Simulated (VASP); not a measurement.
# TiO2 (I4_1/amd) in VASP: single point with PBE

Aim: the single point of TiO2 with PBE.

Program: VASP 6.6.1. These are calculated values, not measurements. Logs are shortened: lines on timing, memory, paths and dates and some standing lists are left out, and cuts for length are marked.

### Step 1. The cell of the first run

The structure is tetragonal, space group I4_1/amd (No. 141). Conventional cell: a = 3.799 Å, b = 3.799 Å, c = 9.703 Å, α = 90.00°, β = 90.00°, γ = 90.00°. Within 2.6 Å of Ti (site symmetry -4m2) lie 6 O at 1.95 to 2.00 Å. O (site symmetry 2mm) has 3 Ti at 1.95 to 2.00 Å and 2 O at 2.47 Å within 2.6 Å.

### Step 2. Single point, PBE

Input file INCAR:

```
SYSTEM = TiO2
PREC = Accurate
ENCUT = 600
EDIFF = 1E-6
ISMEAR = 0
SIGMA = 0.02
LREAL = .FALSE.
LASPH = .TRUE.
NELM = 120
ALGO = Normal
ISIF = 2
LWAVE = .FALSE.
LCHARG = .FALSE.
GGA = PE
NBANDS = 33
GGA_COMPAT = .FALSE.
```

Input file KPOINTS:

```
Automatic mesh
0
G
  10 10 10
  0 0 0
```

Input file POSCAR:

```
TiO2
1.0
   -1.8992819863      1.8992819863      4.8512681368
    1.8992819863     -1.8992819863      4.8512681368
    1.8992819863      1.8992819863     -4.8512681368
Ti O
2 4
Direct
    0.0000000000      0.0000000000      0.0000000000
    0.7500000000      0.2500000000      0.5000000000
    0.2064161402      0.2064161402      0.0000000000
    0.9564161402      0.4564161402      0.5000000000
    0.5435838598      0.0435838598      0.5000000000
    0.7935838598      0.7935838598      0.0000000000
```

Potentials or basis: VASP PAW PBE potentials, release 64 (Ti_sv, O).

The run is started by

```sh
cat potpaw_PBE.64/Ti_sv/POTCAR potpaw_PBE.64/O/POTCAR > POTCAR
mpirun -np 1 vasp_std > vasp.out
```

OUTCAR:

```text
SYSTEM = TiO2
   PREC = Accurate
   ENCUT = 600
   EDIFF = 1E-6
   ISMEAR = 0
   LREAL = .FALSE.
   LASPH = .TRUE.
   NELM = 120
   ISIF = 2
   GGA = PE

 ion  position               nearest neighbor table
   1  0.000  0.000  0.000-   5 1.95   4 1.95   5 1.95   4 1.95   3 2.00   6 2.00
   2  0.750  0.250  0.500-   6 1.95   3 1.95   6 1.95   3 1.95   4 2.00   5 2.00
   3  0.206  0.206  0.000-   2 1.95   2 1.95   1 2.00
   4  0.956  0.456  0.500-   1 1.95   1 1.95   2 2.00
   5  0.544  0.044  0.500-   1 1.95   1 1.95   2 2.00
   6  0.794  0.794  0.000-   2 1.95   2 1.95   1 2.00

  LATTYP: Found a body centered tetragonal cell.
 ALAT       =     3.7985639726
 C/A-ratio  =     2.5542642808

  Lattice vectors:

 A1 = (  -1.8992819863,   1.8992819863,   4.8512681368)
 A2 = (   1.8992819863,  -1.8992819863,   4.8512681368)
 A3 = (   1.8992819863,   1.8992819863,  -4.8512681368)

Analysis of symmetry for initial positions (statically):
=====================================================================
 Subroutine PRICEL returns:
 Original cell was already a primitive cell.

 Routine SETGRP: Setting up the symmetry group for a
 body centered tetragonal supercell.

 Subroutine GETGRP returns: Found 16 space group operations
 (whereof  8 operations were pure point group operations)
 out of a pool of 16 trial point group operations.

The static configuration has the point symmetry D_2d.
 The point group associated with its full space group is D_4h.

Analysis of symmetry for dynamics (positions and initial velocities):
=====================================================================
 Subroutine PRICEL returns:
 Original cell was already a primitive cell.

 Routine SETGRP: Setting up the symmetry group for a
 body centered tetragonal supercell.

 Subroutine GETGRP returns: Found 16 space group operations
 (whereof  8 operations were pure point group operations)
 out of a pool of 16 trial point group operations.

The dynamic configuration has the point symmetry D_2d.
 The point group associated with its full space group is D_4h.

 Subroutine INISYM returns: Found 16 space group operations
 (whereof  8 operations are pure point group operations),
 and found     1 'primitive' translations

----------------------------------------------------------------------------------------

                                     Primitive cell

  volume of cell :      69.9994

[... 98 lines left out ...]
   EDIFFG = 0.1E-04   stopping-criterion for IOM
   NSW    =      0    number of steps for IOM
   IBRION =     -1    ionic relax: 0-MD 1-quasi-New 2-CG
   NFREE  =      0    steps in history (QN), initial steepest desc. (CG)
   ISIF   =      2    stress and relaxation
   ISYM   =      2    0-nonsym 1-usesym 2-fastsym
   POTIM  = 0.5000    time-step for ionic-motion
   TEBEG  =    0.0;   TEEND  =   0.0 temperature during run
   PSTRESS=    0.0 pullay stress
   NELECT =      48.0000    total number of electrons
   NUPDOWN=      -1.0000    fix difference up-down
   EMIN   =  10.00;   EMAX   =-10.00  energy-range for DOS
   EFERMI =   0.00;   METHOD = LEGACY
   ISMEAR =     0;   SIGMA  =   0.02  broadening in eV -4-tet -1-fermi 0-gaus
   EFERMI_NEDOS =   21; number of points for ismear=-14 and -15
   IALGO  =     38    algorithm
   IMIX   =      4    mixing-type and parameters
     AMIX     =   0.40;   BMIX     =  1.00
     AMIX_MAG =   1.60;   BMIX_MAG =  1.00
  volume/ion in A,a.u.               =      11.67        78.73
  Fermi-wavevector in a.u.,A,eV,Ry     =   1.443634  2.728073 28.355629  2.084080
  Thomas-Fermi vector in A             =   2.562020
   LORBIT       =      0    0 simple, 1 ext, 2 COOP (PROOUT), +10 PAW based schemes
   GGA     = PE    functional components
   LHFCALC =     F    Hartree Fock is set to
   AEXX    =    0.0000 exact exchange contribution
   IVDW    =     0    specifies the selected vdW correction
   LEPSILON=     F    determine dielectric tensor
   LRPA    =     F    only Hartree local field effects (RPA)
 non-spin polarized calculation
 Gauss-broadening in eV      SIGMA  =   0.02
  energy-cutoff  :      600.00
  volume of cell :       70.00
 maximum number of plane-waves:      2366
 NGX is ok and might be reduce to    48
   NGX = 23   NGY = 23   NGZ = 23

 number of electron      47.9999998 magnetization

 Free energy of the ion-electron system (eV)
  ---------------------------------------------------
  ext. energy  EPLUGINS =         0.00000000
  ---------------------------------------------------
  free energy    TOTEN  =       -53.87335029 eV

  energy without entropy =      -53.87335029  energy(sigma->0) =      -53.87335029

 E-fermi :   3.3651     XC(G=0): -10.5912

 val. band max:        3.1384854443   @ k =  -0.4000   0.4000   0.0000
 cond. band min:       5.2531987041   @ k =   0.0000   0.0000   0.0000
 fundamental gap:      2.1147132598
 Fermi energy:         3.3650848206

 k-point     1 :       0.0000    0.0000    0.0000
  band No.  band energies     occupation
      1     -53.3165      2.00000
      2     -53.2656      2.00000
      3     -29.7454      2.00000
      4     -29.5270      2.00000
      5     -29.5270      2.00000
      6     -29.4657      2.00000
[... 853 lines left out ...]
     32       9.4143      0.00000
     33      10.2912      0.00000

 [... further k-points ...]

------------------------ aborting loop because EDIFF is reached ----------------------------------------

  FORCE on cell =-STRESS in cart. coord.  units (eV):
  Direction    XX          YY          ZZ          XY          YZ          ZX
  --------------------------------------------------------------------------------------
  -------------------------------------------------------------------------------------
  Total        0.1880206      0.1880206      0.2143907      0.0000000      0.0000000      0.0000000
  in kB        4.3035001      4.3035001      4.9070701      0.0000000      0.0000000      0.0000000
  external PRESSURE =       4.5046901 kB  Pullay stress =       0.0000000 kB

 VOLUME and BASIS-vectors are now :
 -----------------------------------------------------------------------------
  energy-cutoff  :      600.00
  volume of cell :       70.00
      direct lattice vectors                 reciprocal lattice vectors
    -1.899281986  1.899281986  4.851268137     0.000000000  0.263257380  0.103065835
     1.899281986 -1.899281986  4.851268137     0.263257380  0.000000000  0.103065835
     1.899281986  1.899281986 -4.851268137     0.263257380  0.263257380  0.000000000

 POSITION                                       TOTAL-FORCE (eV/Angst)
 -----------------------------------------------------------------------------------
      0.00000      0.00000      0.00000         0.000000      0.000000      0.000000
      0.00000      1.89928      2.42563         0.000000      0.000000      0.000000
      0.00000      0.00000      2.00276         0.000000      0.000000      0.019469
      0.00000      1.89928      4.42839         0.000000      0.000000      0.019469
     -0.00000      1.89928      0.42287        -0.000000     -0.000000     -0.019469
      0.00000      0.00000      7.69978        -0.000000     -0.000000     -0.019469
 -----------------------------------------------------------------------------------
    total drift:                               -0.000000     -0.000000     -0.000000

  FREE ENERGIE OF THE ION-ELECTRON SYSTEM (eV)
  ---------------------------------------------------
  free  energy   TOTEN  =       -53.8733502855 eV

  energy  without entropy=      -53.8733502855  energy(sigma->0) =      -53.87335029
```

OSZICAR:

```text
N       E                     dE             d eps       ncg     rms          rms(c)
DAV:   1     0.695770550546E+03    0.69577E+03   -0.26269E+04  6733   0.186E+03
DAV:   2     0.379142080304E+02   -0.65786E+03   -0.61014E+03  7283   0.534E+02
DAV:   3    -0.660159819638E+02   -0.10393E+03   -0.10187E+03  9216   0.198E+02
DAV:   4    -0.711364144002E+02   -0.51204E+01   -0.51089E+01 10327   0.432E+01
DAV:   5    -0.713315436073E+02   -0.19513E+00   -0.19510E+00  8636   0.655E+00    0.314E+01
DAV:   6    -0.541344810490E+02    0.17197E+02   -0.80347E+01  9518   0.882E+01    0.113E+01
DAV:   7    -0.541404604767E+02   -0.59794E-02   -0.15358E+01  9065   0.332E+01    0.918E+00
DAV:   8    -0.539677952493E+02    0.17267E+00   -0.52190E-01  8668   0.617E+00    0.658E+00
DAV:   9    -0.539545039672E+02    0.13291E-01   -0.97784E-01  9287   0.112E+01    0.271E+00
DAV:  10    -0.538876285569E+02    0.66875E-01   -0.49820E-01  9214   0.684E+00    0.102E+00
DAV:  11    -0.538742323038E+02    0.13396E-01   -0.53095E-02  8640   0.163E+00    0.498E-01
DAV:  12    -0.538738124928E+02    0.41981E-03   -0.87545E-03  8132   0.107E+00    0.177E-01
DAV:  13    -0.538733644703E+02    0.44802E-03   -0.12125E-03  9209   0.355E-01    0.363E-02
DAV:  14    -0.538733444469E+02    0.20023E-04   -0.19059E-04  8926   0.151E-01    0.176E-02
DAV:  15    -0.538733498153E+02   -0.53684E-05   -0.52599E-05  8439   0.533E-02    0.678E-03
DAV:  16    -0.538733502855E+02   -0.47026E-06   -0.22706E-06  6792   0.118E-02
   1 F= -.53873350E+02 E0= -.53873350E+02  d E =-.803373E-60
```

Run time: 15 min. Hardware: 1 thread of Oxide Virtual Turin-like, shared host; peak memory 0.43 GiB.

Results:

```yaml
Free_energy: -53.8734 eV
Pressure: 0.5 GPa
Largest_force: 0.019 eV/Å
Band_gap_on_the_k_mesh: 2.11 eV (least direct gap 2.41 eV)
```

Forces on the atoms (eV/Å):
```
Ti   0.000  0.000  0.000
Ti   0.000  0.000  0.000
O    0.000  0.000  0.019
O    0.000  0.000  0.019
O    0.000  0.000 -0.019
O    0.000  0.000 -0.019
```

Levels at points of the mesh, in eV from the valence-band top:
| k point | band 22 | band 23 | band 24 | band 25 | band 26 | band 27 |
| --- | --- | --- | --- | --- | --- | --- |
| (0.00, 0.00, 0.00) | -0.78 | -0.41 | -0.41 | 2.11 | 2.78 | 3.97 |
| (0.50, 0.00, 0.00) | -0.87 | -0.84 | -0.63 | 3.19 | 3.46 | 3.52 |
| (0.50, 0.50, 0.00) | -1.97 | -0.04 | -0.04 | 3.21 | 3.21 | 3.69 |
| (0.50, 0.50, 0.50) | -1.23 | -0.09 | -0.09 | 2.44 | 2.44 | 3.70 |

A k mesh can miss the band edges.
